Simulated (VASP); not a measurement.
# Os (P6_3/mmc) in VASP: a series of runs

Os is run at these levels: PBEsol; tasks: vibrations by perturbation theory.

All numbers are computed with VASP 6.6.1; they aren't measurements. Logs are shortened: lines on timing, memory, paths and dates and some standing lists are left out, and cuts for length are marked.

## (1) The cell of the first run

It takes space group P6_3/mmc (No. 194, hexagonal). Conventional cell: a = 2.718 Å, b = 2.718 Å, c = 4.297 Å, α = 90.00°, β = 90.00°, γ = 120.00°. Within 3.5 Å of Os (site symmetry -6m2) lie 12 Os at 2.66 to 2.72 Å.

## (2) Vibrations by perturbation theory, PBEsol

Input file INCAR:

```
SYSTEM = Os
  ALGO = Normal
  EDIFF = 1E-8
  ENCUT = 520
  GGA = PS
  IBRION = 8
  ISIF = 2
  ISMEAR = -1
  LASPH = .True.
  LCHARG = .False.
  LREAL = .False.
  LWAVE = .False.
  NBANDS = 15
  NELM = 100
  NSW = 1
  PREC = Accurate
  SIGMA = 0.15
```

Input file KPOINTS:

```
k-points
0
Gamma
  18 18 10
  0 0 0
```

Input file POSCAR:

```
Os
1.0
    2.7180985557      0.0000000000      0.0000000000
   -1.3590492778      2.3539423992      0.0000000000
    0.0000000000      0.0000000000      4.2966965098
Os
2
Direct
    0.3333333333      0.6666666667      0.2500000000
    0.6666666667      0.3333333333      0.7500000000
```

Potentials or basis: VASP PAW PBE potentials, release 64 (Os).

Started as:

```bash
$ cat potpaw_PBE.64/Os/POTCAR > POTCAR
$ mpirun -np 1 vasp_std > vasp.out
```

OUTCAR:

```text
SYSTEM = Os
   EDIFF = 1E-8
   ENCUT = 520
   GGA = PS
   IBRION = 8
   ISIF = 2
   ISMEAR = -1
   LASPH = .True.
   LREAL = .False.
   NELM = 100
   NSW = 1
   PREC = Accurate

 ion  position               nearest neighbor table
   1  0.333  0.667  0.250-   2 2.66   2 2.66   2 2.66   2 2.66   2 2.66   2 2.66
   2  0.667  0.333  0.750-   1 2.66   1 2.66   1 2.66   1 2.66   1 2.66   1 2.66

  LATTYP: Found a hexagonal cell.
 ALAT       =     2.7180985557
 C/A-ratio  =     1.5807728902

  Lattice vectors:

 A1 = (   2.7180985557,   0.0000000000,   0.0000000000)
 A2 = (  -1.3590492778,   2.3539423992,   0.0000000000)
 A3 = (   0.0000000000,   0.0000000000,   4.2966965098)

Analysis of symmetry for initial positions (statically):
=====================================================================
 Subroutine PRICEL returns:
 Original cell was already a primitive cell.

 Routine SETGRP: Setting up the symmetry group for a
 hexagonal supercell.

 Subroutine GETGRP returns: Found 24 space group operations
 (whereof 12 operations were pure point group operations)
 out of a pool of 24 trial point group operations.

The static configuration has the point symmetry D_3d.
 The point group associated with its full space group is D_6h.

Analysis of symmetry for dynamics (positions and initial velocities):
=====================================================================
 Subroutine PRICEL returns:
 Original cell was already a primitive cell.

 Routine SETGRP: Setting up the symmetry group for a
 hexagonal supercell.

 Subroutine GETGRP returns: Found 24 space group operations
 (whereof 12 operations were pure point group operations)
 out of a pool of 24 trial point group operations.

The dynamic configuration has the point symmetry D_3d.
 The point group associated with its full space group is D_6h.

 Subroutine INISYM returns: Found 24 space group operations
 (whereof 12 operations are pure point group operations),
 and found     1 'primitive' translations

----------------------------------------------------------------------------------------

                                     Primitive cell

  volume of cell :      27.4913

  direct lattice vectors                    reciprocal lattice vectors
     2.718098556  0.000000000  0.000000000     0.367904246  0.212409616  0.000000000
    -1.359049278  2.353942399  0.000000000     0.000000000  0.424819231  0.000000000
     0.000000000  0.000000000  4.296696510     0.000000000  0.000000000  0.232736941

  length of vectors
     2.718098556  2.718098556  4.296696510     0.424819231  0.424819231  0.232736941

  position of ions in fractional coordinates (direct lattice)
     0.333333333  0.666666667  0.250000000
     0.666666667  0.333333333  0.750000000

  ion indices of the primitive-cell ions
   primitive index   ion index
                 1           1
                 2           2

----------------------------------------------------------------------------------------

 KPOINTS: k-points

Automatic generation of k-mesh.
 Grid dimensions read from file:
 generate k-points for:   18   18   10

 Generating k-lattice:

  Cartesian coordinates                     Fractional coordinates (reciprocal lattice)
     0.020439125  0.011800534  0.000000000     0.055555556 -0.000000000  0.000000000
     0.000000000  0.023601068  0.000000000     0.000000000  0.055555556  0.000000000
     0.000000000  0.000000000  0.023273694     0.000000000  0.000000000  0.100000000

  Length of vectors
     0.023601068  0.023601068  0.023273694

  Shift w.r.t. Gamma in fractional coordinates (k-lattice)
     0.000000000  0.000000000  0.000000000

 Subroutine IBZKPT returns following result:
 ===========================================

 Found    222 irreducible k-points:

 Following reciprocal coordinates:
            Coordinates               Weight
  0.000000  0.000000  0.000000      1.000000
  0.055556  0.000000  0.000000      6.000000
  0.111111  0.000000  0.000000      6.000000
  0.166667  0.000000  0.000000      6.000000
  0.222222  0.000000  0.000000      6.000000
  0.277778  0.000000  0.000000      6.000000
[... 16 lines left out ...]
  0.333333  0.111111  0.000000     12.000000
  0.388889  0.111111  0.000000     12.000000
 [... further k-points ...]
   k-points           NKPTS =    222   k-points in BZ     NKDIM =    222   number of bands    NBANDS=     15
   number of dos      NEDOS =    301   number of ions     NIONS =      2
   total plane-waves  NPLWV =  12800
   dimension x,y,z NGX =    20 NGY =   20 NGZ =   32
   dimension x,y,z NGXF=    40 NGYF=   40 NGZF=   64
   ions per type =               2
   NGX,Y,Z   is equivalent  to a cutoff of  12.23, 12.23, 12.38 a.u.
[... 30 lines left out ...]
     AMIX     =   0.40;   BMIX     =  1.00
     AMIX_MAG =   1.60;   BMIX_MAG =  1.00
  volume/ion in A,a.u.               =      13.75        92.76
  Fermi-wavevector in a.u.,A,eV,Ry     =   1.366836  2.582945 25.418939  1.868239
  Thomas-Fermi vector in A             =   2.492941
   LORBIT       =      0    0 simple, 1 ext, 2 COOP (PROOUT), +10 PAW based schemes
   GGA     = PS    functional components
   LHFCALC =     F    Hartree Fock is set to
   AEXX    =    0.0000 exact exchange contribution
   IVDW    =     0    specifies the selected vdW correction
   LEPSILON=     F    determine dielectric tensor
   LRPA    =     F    only Hartree local field effects (RPA)
 non-spin polarized calculation
  energy-cutoff  :      520.00
  volume of cell :       27.49
 maximum number of plane-waves:       759
   NGX = 11   NGY = 11   NGZ = 15

--------------------------------------- Ionic step        1  -------------------------------------------

 number of electron      15.9999998 magnetization

 Free energy of the ion-electron system (eV)
  ---------------------------------------------------
  ext. energy  EPLUGINS =         0.00000000
  ---------------------------------------------------
  free energy    TOTEN  =       -24.52376511 eV

  energy without entropy =      -24.43422493  energy(sigma->0) =      -24.47899502

 E-fermi :   9.5948     XC(G=0): -14.2537

 val. band max:        9.5912150493   @ k =   0.2778   0.0000   0.1000
 cond. band min:       9.6047651144   @ k =   0.3333   0.1667   0.3000
 fundamental gap:      0.0135500651
 Fermi energy:         9.5948390838

 k-point     1 :       0.0000    0.0000    0.0000
  band No.  band energies     occupation
      1      -1.5806      2.00000
      2       1.5795      2.00000
      3       6.4262      2.00000
      4       6.4262      2.00000
      5       6.6832      2.00000
      6       7.2957      2.00000
      7       7.2957      2.00000
      8       7.9772      1.99996
      9       7.9772      1.99996
     10       9.5671      1.09217
     11      11.3161      0.00002
     12      11.3161      0.00002
     13      18.8228      0.00000
     14      23.6062      0.00000
[... 401 lines left out ...]
      2       2.7080      2.00000
      3       3.0276      2.00000
      4       5.8590      2.00000
      5       5.9710      2.00000
      6       6.8782      2.00000
      7       7.5930      2.00000
      8      11.2119      0.00004
      9      11.6620      0.00000
     10      12.1632      0.00000
     11      13.6012      0.00000
     12      16.6696      0.00000
     13      19.1335      0.00000
     14      20.1938      0.00000
     15      22.0364      0.00000

 [... further k-points ...]

------------------------ aborting loop because EDIFF is reached ----------------------------------------

  FORCE on cell =-STRESS in cart. coord.  units (eV):
  Direction    XX          YY          ZZ          XY          YZ          ZX
  --------------------------------------------------------------------------------------
  -------------------------------------------------------------------------------------
  Total        0.9747148      0.9747148      0.9610378      0.0000000     -0.0000000      0.0000000
  in kB       56.8057661     56.8057661     56.0086817      0.0000000     -0.0000000      0.0000000
  external PRESSURE =      56.5400713 kB  Pullay stress =       0.0000000 kB

 VOLUME and BASIS-vectors are now :
 -----------------------------------------------------------------------------
  energy-cutoff  :      520.00
  volume of cell :       27.49
      direct lattice vectors                 reciprocal lattice vectors
     2.718098556  0.000000000  0.000000000     0.367904246  0.212409616  0.000000000
    -1.359049278  2.353942399  0.000000000     0.000000000  0.424819231  0.000000000
     0.000000000  0.000000000  4.296696510     0.000000000  0.000000000  0.232736941

 POSITION                                       TOTAL-FORCE (eV/Angst)
 -----------------------------------------------------------------------------------
     -0.00000      1.56929      1.07417        -0.000000      0.000000      0.000000
      1.35905      0.78465      3.22252         0.000000     -0.000000      0.000000
 -----------------------------------------------------------------------------------
    total drift:                               -0.000000      0.000000     -0.000000

  FREE ENERGIE OF THE ION-ELECTRON SYSTEM (eV)
  ---------------------------------------------------
  free  energy   TOTEN  =       -24.5237651073 eV

  energy  without entropy=      -24.4342249252  energy(sigma->0) =      -24.47899502

[... ionic steps 2 to 3 ...]

--------------------------------------- Ionic step        4  -------------------------------------------

------------------------ aborting loop because EDIFF is reached ----------------------------------------

[... ionic steps 5 to 5 ...]

--------------------------------------- Ionic step        6  -------------------------------------------

 Free energy of the ion-electron system (eV)
  ---------------------------------------------------
  ---------------------------------------------------
  free energy    TOTEN  =        -0.23802261 eV

  energy without entropy =       -0.23802261

------------------------ aborting loop because EDIFF is reached ----------------------------------------

 INTERNAL STRAIN TENSOR  FOR ION    1  DIRECTION 3   (eV/Angst):
 -----------------------------------------------------------------------------
    -0.06131 -0.00000  0.00000
    -0.00000 -0.06131  0.00000
    -0.00000  0.00000  0.12715

 INTERNAL STRAIN TENSOR FOR ION    2 for displacements in x,y,z  (eV/Angst):
          X           Y           Z          XY          YZ          ZX
  --------------------------------------------------------------------------------
  x     0.00000    -0.00000     0.00000     2.70725     0.00000     0.00000
  y     2.70725    -2.70725     0.00000    -0.00000     0.00000     0.00000
  z     0.00000    -0.00000    -0.00000    -0.00000     0.00000     0.00000

 SECOND DERIVATIVES (NOT SYMMETRIZED)
 ------------------------------------
               1X          1Y          1Z          2X          2Y          2Z
  1X   -10.131827   -0.000000    0.000000   10.131827    0.000000    0.000000
  1Y    -0.000000  -10.131827    0.000000    0.000000   10.131827    0.000000
  1Z     0.000000    0.000000  -18.177689   -0.000000    0.000000   18.177689
  2X    10.131827    0.000000    0.000000  -10.131827   -0.000000    0.000000
  2Y     0.000000   10.131827    0.000000   -0.000000  -10.131827    0.000000
  2Z    -0.000000    0.000000   18.177689    0.000000    0.000000  -18.177689

 Eigenvectors and eigenvalues of the dynamical matrix
 ----------------------------------------------------

   1 f  =    6.834863 THz    42.944710 2PiTHz  227.986483 cm-1    28.266709 meV
             X         Y         Z           dx          dy          dz
     -0.000000  1.569295  1.074174     0.000000    0.000000   -0.707107
      1.359049  0.784647  3.222522    -0.000000    0.000000    0.707107
[... 11 lines left out ...]
   4 f  =    0.000000 THz     0.000000 2PiTHz    0.000000 cm-1     0.000000 meV
             X         Y         Z           dx          dy          dz
     -0.000000  1.569295  1.074174    -0.000000    0.000000    0.707107
      1.359049  0.784647  3.222522     0.000000    0.000000    0.707107

   5 f/i=    0.000000 THz     0.000000 2PiTHz    0.000001 cm-1     0.000000 meV
             X         Y         Z           dx          dy          dz
     -0.000000  1.569295  1.074174    -0.707107   -0.000040    0.000000
      1.359049  0.784647  3.222522    -0.707107   -0.000040    0.000000

   6 f/i=    0.000000 THz     0.000000 2PiTHz    0.000001 cm-1     0.000000 meV
             X         Y         Z           dx          dy          dz
     -0.000000  1.569295  1.074174    -0.000040    0.707107   -0.000000
      1.359049  0.784647  3.222522    -0.000040    0.707107    0.000000

--------------------------------------------------------------------------------------------------------

 ELASTIC MODULI CONTR FROM IONIC RELAXATION (kBar)
 Direction    XX          YY          ZZ          XY          YZ          ZX
 --------------------------------------------------------------------------------
 XX         -42.1583     42.1583     -0.0000     -0.0000      0.0000      0.0000
 YY          42.1583    -42.1583     -0.0000     -0.0000      0.0000      0.0000
 ZZ          -0.0000     -0.0000     -0.0000     -0.0000      0.0000      0.0000
 XY          -0.0000     -0.0000     -0.0000    -42.1583      0.0000      0.0000
 YZ           0.0000      0.0000      0.0000      0.0000      0.0000      0.0000
 ZX           0.0000      0.0000      0.0000      0.0000      0.0000      0.0000
 --------------------------------------------------------------------------------
```

Run time: 16 min. Hardware: 1 thread of Oxide Virtual Turin-like, shared host; peak memory 0.77 GiB.

Results:

```yaml
Highest_phonon_frequency_at_Γ: 228 cm⁻¹
```

Phonon frequencies in cm⁻¹ (negative: imaginary):
```csv
q point,frequencies
"(0.000, 0.000, 0.000)",0 0 0 170 170 228
```

Caveat: the cell stands under pressure or tension, which shifts response properties; the PAW data sets were made with another functional, which shifts forces and pressure a little; spin-orbit coupling is left out, which moves the levels of the heavy elements.

(Continued in part 2 of 2.)
